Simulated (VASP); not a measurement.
# NaHF2 (R3m) in VASP: notebook, part 2 of 2

VASP 6.6.1.

### Step 4. Single point, LDA

Input file INCAR:

```
ALGO     = Normal         # electronic algorithm
EDIFF    = 1E-6           # SCF threshold, eV
ENCUT    = 600            # plane-wave cutoff, eV
GGA_COMPAT= False        
ISIF     = 2              # what is computed and relaxed
ISMEAR   = -1             # smearing method
ISYM     = 0            
LASPH    = True           # aspherical terms in the spheres
LCHARG   = False          # write CHGCAR
LREAL    = False          # projectors in reciprocal space
LWAVE    = False          # write WAVECAR
NBANDS   = 19             # bands
NELM     = 120            # most SCF steps
PREC     = Accurate       # precision mode
SIGMA    = 0.03           # smearing width, eV
```

Input file KPOINTS:

```
k-points
0
Gamma
  7 7 7
```

Input file POSCAR:

```
NaHF2
1.0
    1.6972920983      0.9799320498      4.5708320076
   -1.6972920983      0.9799320498      4.5708320076
    0.0000000000     -1.9598640997      4.5708320076
Na H F
1 1 2
Direct
    0.0000000000      0.0000000000      0.0000000000
    0.5041459410      0.5041459410      0.5041459410
    0.5787728790      0.5787728790      0.5787728790
    0.4170811800      0.4170811800      0.4170811800
```

Potentials or basis: VASP PAW LDA potentials, release 64 (Na_pv, H, F).

Command:

```console
$ cat potpaw_LDA.64/Na_pv/POTCAR potpaw_LDA.64/H/POTCAR potpaw_LDA.64/F/POTCAR > POTCAR
$ mpirun -np 1 vasp_std > vasp.out
```

OUTCAR:

```text
EDIFF = 1E-6
   ENCUT = 600
   ISIF = 2
   ISMEAR = -1
   ISYM = 0
   LASPH = True
   LREAL = False
   NELM = 120
   PREC = Accurate

 ion  position               nearest neighbor table
   1  0.000  0.000  0.000-   4 2.27   4 2.27   4 2.27   3 2.30   3 2.30   3 2.30
   2  0.504  0.504  0.504-   3 1.02   4 1.19
   3  0.579  0.579  0.579-   2 1.02   1 2.30   1 2.30   1 2.30
   4  0.417  0.417  0.417-   2 1.19   1 2.27   1 2.27   1 2.27

IMPORTANT INFORMATION: All symmetrisations will be switched off!
NOSYMM: (Re-)initialisation of all symmetry stuff for point group C_1.

----------------------------------------------------------------------------------------

                                     Primitive cell

  volume of cell :      45.6141

  direct lattice vectors                    reciprocal lattice vectors
     1.697292098  0.979932050  4.570832008     0.294586890  0.170079820  0.072926183
    -1.697292098  0.979932050  4.570832008    -0.294586890  0.170079820  0.072926183
     0.000000000 -1.959864100  4.570832008     0.000000000 -0.340159640  0.072926183

  length of vectors
     4.973285889  4.973285889  4.973285889     0.347889076  0.347889076  0.347889076

  position of ions in fractional coordinates (direct lattice)
     0.000000000  0.000000000  0.000000000
     0.504145941  0.504145941  0.504145941
     0.578772879  0.578772879  0.578772879
     0.417081180  0.417081180  0.417081180

  ion indices of the primitive-cell ions
   primitive index   ion index
                 1           1
                 2           2
                 3           3
                 4           4

----------------------------------------------------------------------------------------

 KPOINTS: k-points

Automatic generation of k-mesh.
 Grid dimensions read from file:
 generate k-points for:    7    7    7

[... 73 lines left out ...]
   PSTRESS=    0.0 pullay stress
   NELECT =      22.0000    total number of electrons
   NUPDOWN=      -1.0000    fix difference up-down
   EMIN   =  10.00;   EMAX   =-10.00  energy-range for DOS
   EFERMI =   0.00;   METHOD = LEGACY
   ISMEAR =    -1;   SIGMA  =   0.03  broadening in eV -4-tet -1-fermi 0-gaus
   EFERMI_NEDOS =   21; number of points for ismear=-14 and -15
   IALGO  =     38    algorithm
   IMIX   =      4    mixing-type and parameters
     AMIX     =   0.40;   BMIX     =  1.00
     AMIX_MAG =   1.60;   BMIX_MAG =  1.00
  volume/ion in A,a.u.               =      11.40        76.95
  Fermi-wavevector in a.u.,A,eV,Ry     =   1.283855  2.426134 22.426267  1.648284
  Thomas-Fermi vector in A             =   2.416083
   LORBIT       =      0    0 simple, 1 ext, 2 COOP (PROOUT), +10 PAW based schemes
   GGA     = CA    functional components
   LHFCALC =     F    Hartree Fock is set to
   AEXX    =    0.0000 exact exchange contribution
   IVDW    =     0    specifies the selected vdW correction
   LEPSILON=     F    determine dielectric tensor
   LRPA    =     F    only Hartree local field effects (RPA)
 non-spin polarized calculation
  energy-cutoff  :      600.00
  volume of cell :       45.61
 maximum number of plane-waves:      1539
   NGX = 19   NGY = 19   NGZ = 19

 number of electron      22.0000002 magnetization

 Free energy of the ion-electron system (eV)
  ---------------------------------------------------
  ext. energy  EPLUGINS =         0.00000000
  ---------------------------------------------------
  free energy    TOTEN  =       -18.67346106 eV

  energy without entropy =      -18.67346106  energy(sigma->0) =      -18.67346106

 E-fermi :  -3.1059     XC(G=0):  -9.0363

 val. band max:       -3.8715530712   @ k =   0.4286   0.4286   0.4286
 cond. band min:       2.7013675857   @ k =   0.0000   0.0000   0.0000
 fundamental gap:      6.5729206569
 Fermi energy:        -3.1058616615

 k-point     1 :       0.0000    0.0000    0.0000
  band No.  band energies     occupation
      1     -24.7873      2.00000
      2     -23.0221      2.00000
      3     -22.2792      2.00000
      4     -22.2792      2.00000
      5     -21.9174      2.00000
      6      -9.4017      2.00000
[... 505 lines left out ...]
      6      -9.0274      2.00000
[... 11 lines left out ...]
     18      15.3450      0.00000
     19      16.2551      0.00000

 [... further k-points ...]
[... 5 lines left out ...]
  --------------------------------------------------------------------------------------
  -------------------------------------------------------------------------------------
  Total       -0.6218686     -0.6218678      2.1880672      0.0000002      0.0000002     -0.0000006
  in kB      -21.8428918    -21.8428644     76.8550094      0.0000078      0.0000055     -0.0000207
  external PRESSURE =      11.0564177 kB  Pullay stress =       0.0000000 kB

 VOLUME and BASIS-vectors are now :
 -----------------------------------------------------------------------------
  energy-cutoff  :      600.00
  volume of cell :       45.61
      direct lattice vectors                 reciprocal lattice vectors
     1.697292098  0.979932050  4.570832008     0.294586890  0.170079820  0.072926183
    -1.697292098  0.979932050  4.570832008    -0.294586890  0.170079820  0.072926183
     0.000000000 -1.959864100  4.570832008     0.000000000 -0.340159640  0.072926183

 POSITION                                       TOTAL-FORCE (eV/Angst)
 -----------------------------------------------------------------------------------
      0.00000      0.00000      0.00000        -0.000001      0.000000      0.146479
      0.00000     -0.00000      6.91310        -0.000000     -0.000000     -1.623029
      0.00000     -0.00000      7.93642         0.000001     -0.000001      2.290570
      0.00000     -0.00000      5.71922        -0.000000      0.000001     -0.814020
 -----------------------------------------------------------------------------------
    total drift:                                0.000001      0.000001      0.000508

  FREE ENERGIE OF THE ION-ELECTRON SYSTEM (eV)
  ---------------------------------------------------
  free  energy   TOTEN  =       -18.6734610574 eV

  energy  without entropy=      -18.6734610574  energy(sigma->0) =      -18.67346106
```

stdout:

```text
POSCAR found type information on POSCAR NaH F
 POSCAR found :  3 types and       4 ions
 scaLAPACK will be used
 LDA part: xc-table for (Slater(with rela. corr.)+CA(PZ))
 , standard interpolation
 POSCAR, INCAR and KPOINTS ok, starting setup
 FFT: planning ... GRIDC
 FFT: planning ... GRID_SOFT
 FFT: planning ... GRID
 WAVECAR not read
 entering main loop
```

It took 2.7 min on 1 thread of Intel Xeon 8481C, shared host; peak memory 0.31 GiB.

Results:

```yaml
Free_energy: -18.6735 eV
Pressure: 1.1 GPa
Largest_force: 2.291 eV/Å
Band_gap_on_the_k_mesh: 6.57 eV (least direct gap 6.69 eV)
```

Forces on the atoms (eV/Å):
```
Na   0.000  0.000  0.146
H    0.000  0.000 -1.623
F    0.000  0.000  2.291
F    0.000  0.000 -0.814
```

Stress tensor (GPa, compression positive):
```
-2.18  0.00  0.00
 0.00 -2.18  0.00
 0.00  0.00  7.69
```

Levels at points of the mesh, in eV from the valence-band top:
| k point | band 9 | band 10 | band 11 | band 12 | band 13 | band 14 |
| --- | --- | --- | --- | --- | --- | --- |
| (0.00, 0.00, 0.00) | -0.28 | -0.12 | -0.12 | 6.57 | 12.84 | 13.79 |

Caveat: the stress differs along the axes, from -2 to 8 GPa; forces of over 1 eV/Å act on the atoms, so gaps and moduli don't describe the material at rest.

### Step 5. Overview

| cell | k mesh | smearing | gap on the mesh (eV) | pressure (GPa) | largest force (eV/Å) |
| --- | --- | --- | --- | --- | --- |
| as given, atomic positions A | 7 × 7 × 7 | fermi-dirac 0.005 eV | 6.24 | 6.7 | 7.28 |
| as given, atomic positions A | 10 × 10 × 10 | fermi-dirac 0.03 eV | 6.24 | 6.7 | 7.28 |
| as given, atomic positions B | 7 × 7 × 7 | fermi-dirac 0.03 eV | 6.57 | 1.1 | 2.29 |

Alike in all rows: task single point; level LDA; potentials or basis VASP PAW LDA potentials, release 64 (Na_pv, H, F); no spin polarisation; cutoff (eV) 600.

Caveats: forces of over 1 eV/Å act on the atoms, so gaps and moduli don't describe the material at rest; the stress differs along the axes, from -2 to 25 GPa (at least some runs); the stress differs along the axes, from -2 to 8 GPa (at least some runs).

Total energies depend on the potentials used, so only differences within one code and one set of settings carry meaning.
